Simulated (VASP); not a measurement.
Wanted: the native input for a VASP 6.6.1 run.

```yaml
Task: relaxation of cell and atoms
Functional: PBEsol
Potentials_or_basis: VASP PAW PBE potentials, release 64 (Mg)
Cutoff: 600 eV
k_mesh: 7 × 7 × 7
Occupations: methfessel-paxton, width 0.1 eV
Spin: no spin polarisation
Target_pressure: 40 GPa
Dipole_correction: no
Further_INCAR_settings: ALGO = Normal; EDIFF = 1e-07; IBRION = 2; EDIFFG = -0.01; NSW = 60; ISIF = 3
```

The structure of Mg lies in POSCAR:

```
Mg
1.0
    0.0000000000      2.2650000000      2.2650000000
    2.2650000000      0.0000000000      2.2650000000
    2.2650000000      2.2650000000      0.0000000000
Mg
1
Direct
    0.0000000000      0.0000000000      0.0000000000
```

This isn't the form of Mg at room conditions, which is hcp.

One way to write it, as run:

INCAR

```
SYSTEM = Mg
ALGO = Normal
EDIFF = 1E-7
EDIFFG = -0.01
ENCUT = 600
GGA = PS
GGA_COMPAT = .FALSE.
IBRION = 2
ISIF = 3
ISMEAR = 1
LASPH = .TRUE.
LCHARG = .FALSE.
LREAL = .FALSE.
LWAVE = .FALSE.
NELM = 120
NELMIN = 4
NSW = 60
PREC = Accurate
PSTRESS = 400.0
SIGMA = 0.1
```

KPOINTS

```
k-points
0
G
  7 7 7
  0 0 0
```

Potentials or basis: VASP PAW PBE potentials, release 64 (Mg).

Launch:

```sh
$ cat potpaw_PBE.64/Mg/POTCAR > POTCAR
$ mpirun -np 1 vasp_std > vasp.out
```

It gave:

| Item | Value |
| --- | --- |
| Relaxed volume | 14.49 Å³/atom |
| Relaxed cell | a = 2.736 Å, b = 2.736 Å, c = 2.736 Å, α = 60.00°, β = 60.00°, γ = 60.00° |
| Space group after relaxing (to 0.1 Å) | Fm-3m (No. 225) |
| Energy change on relaxing (the run minimises the enthalpy) | +704.3 meV/atom |
| Ionic steps | 5 |
| Pressure after relaxing | 40.0 GPa |
| Band gap on the k mesh | zero (bands 1 and 2 overlap by 0.95 eV) |

Caveat: the cell is relaxed towards a set pressure, so the run minimises the enthalpy, not the energy; the volume moved by over 15 % at a fixed basis, so the end points are rough; the PAW data sets were made with another functional, which shifts forces and pressure a little.

Run time: 14 s on 1 thread of Intel(R) Xeon(R) Platinum 8375C CPU @ 2.90GHz (Ice Lake) (shared host), peak memory 0.17 GiB.
